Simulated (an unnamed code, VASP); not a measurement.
Two plane-wave programs on Ni

Contents of INCAR:

```
SYSTEM = Ni
ALGO     = Normal         ! electronic algorithm
EDIFF    = 1E-6           ! SCF threshold, eV
ENCUT    = 600            ! plane-wave cutoff, eV
GGA_COMPAT= .FALSE.      
ISIF     = 2              ! what is computed and relaxed
ISMEAR   = 1              ! smearing method
LASPH    = .TRUE.         ! aspherical terms in the spheres
LCHARG   = .FALSE.        ! write CHGCAR
LREAL    = .FALSE.        ! projectors in reciprocal space
LWAVE    = .FALSE.        ! write WAVECAR
NBANDS   = 11             ! bands
NELM     = 120            ! most SCF steps
PREC     = Accurate       ! precision mode
SIGMA    = 0.6            ! smearing width, eV
```

Contents of KPOINTS:

```
k-points
0
G
  16 16 16
  0 0 0
```

Contents of POSCAR:

```
Ni
1.0
    0.0000000000      1.7104399105      1.7104399105
    1.7104399105      0.0000000000      1.7104399105
    1.7104399105      1.7104399105      0.0000000000
Ni
1
Direct
    0.0000000000      0.0000000000      0.0000000000
```

Input for the unnamed code:

```yaml
crystal:
  lattice:
    - [0.0, 1.7104399105, 1.7104399105]
    - [1.7104399105, 0.0, 1.7104399105]
    - [1.7104399105, 1.7104399105, 0.0]
  atoms:
    - { symbol: Ni, position: [0.0, 0.0, 0.0] }
hamiltonian:
  xc: lda
  pseudopotentials:
    kind: paw
    paw:
      Ni: "pseudopotentials/Ni.paw"
basis:
  ecutwfc: 420
  fft_grid_basis: typed
kpoints:
  mp_grid: { grid: [16, 16, 16], shift: [0, 0, 0] }
magnetization:
  spin_polarized: false
scf:
  occupations: { method: cold, width: 0.6 }
  lower_state_search: "off"
output:
  stress: true
```

Alike in both runs: task single point; functional LDA; k mesh 16 × 16 × 16; no spin polarisation.

|  | VASP | unnamed code |
| --- | --- | --- |
| version | VASP 6.6.1 | unnamed code |
| potentials or method | VASP PAW LDA potentials, release 64 (Ni), cutoff 600 eV | plane waves (420 eV) with PAW, scalar-relativistic |
| occupations | methfessel-paxton of order 1, width 0.6 eV | cold, width 0.6 eV |
| valence electrons in the cell | 10 | 18 |

|  | VASP | unnamed code | unnamed code less VASP |
| --- | --- | --- | --- |
| pressure (GPa) | -0.5 | -1.6 | -1.03 |

LDA's correlation is that of Perdew and Zunger in VASP and of Perdew and Wang (1992) in the unnamed code. VASP's potentials hold 10 valence electrons a cell and the unnamed code's 18, so a difference there can come from the potentials and not from the codes.

How long it took:

- unnamed code: 0.88 s of wall time on 2 threads of an Arm Neoverse V1, started by `dft run input.yaml --threads 2 --pin off --max-ram 5120MiB --backend cpu --events-out ev --progress --plain --runs-dir out`.

Each run was timed once on a host shared with other jobs, which can slow it. A run may also have computed things that aren't shown. The unnamed code was a development build. These times show the scale of the cost.
